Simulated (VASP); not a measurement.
A run of VASP 6.6.1 is set up as follows.

File INCAR:

```
  PREC = Accurate
  ENCUT = 520
  EDIFF = 1E-6
  ISMEAR = -1
  SIGMA = 0.05
  LREAL = Auto
  LASPH = True
  NELM = 80
  ALGO = Normal
  ISIF = 2
  LWAVE = False
  LCHARG = True
  GGA = PE
  LELF = True
  LVHAR = True
  NBANDS = 90
```

File KPOINTS:

```
regular mesh
0
Gamma
  1 1 1
```

Contents of POSCAR:

```
K
1.0
   10.4600000000      0.0000000000      0.0000000000
    0.0000000000     10.4600000000      0.0000000000
    0.0000000000      0.0000000000     10.4600000000
K
17
Direct
   -0.0692160612      0.0498279159     -0.1033843212
    0.5244550669      0.0835659656     -0.0767112811
   -0.0265105163      0.5064244742      0.0774952199
    0.1321510516     -0.0578680688      0.5310133843
    0.2822466539      0.1837284895      0.2719216061
    0.5097131931      0.4166921606      0.0763193117
    0.5339961759     -0.0346175908      0.5234034417
    0.8006787763      0.2491491396      0.3468451243
    0.1140248566      0.5052676864      0.3885468451
    0.2685564054      0.8581548757      0.1335850860
    0.2088336520      0.3121892925      0.7662810707
    0.4807361377      0.5373135755      0.4585755258
    0.7036520076      0.7736806883      0.2017304015
    0.7604015296      0.3450860421      0.6874856597
    0.2275239006      0.6642447419      0.8126386233
    0.5721701721      0.6706978967      0.8393499044
    0.8465774379      0.6793021033      0.5614340344
```

Potentials or basis: VASP PAW PBE potentials, release 64 (K_sv).

The run is started by

```console
$ cat potpaw_PBE.64/K_sv/POTCAR > POTCAR
$ mpirun -np 1 vasp_gam > vasp.out
```

Task: What does it give for the pressure?

Result: 0.8 GPa.

Task: What does it give for the largest force?

Result: 0.386 eV/Å.

Stress tensor (GPa, compression positive):
```
 0.61  0.13 -0.14
 0.13  0.85  0.11
-0.14  0.11  0.83
```

Caveat: the k points lie up to 0.60 Å⁻¹ apart.

Time and hardware: the PBE single point behind this (17 atoms in its input) took 2.4 min on one MPI rank of Intel Xeon Platinum 8375C (Ice Lake). The host was shared, so the time is rough.
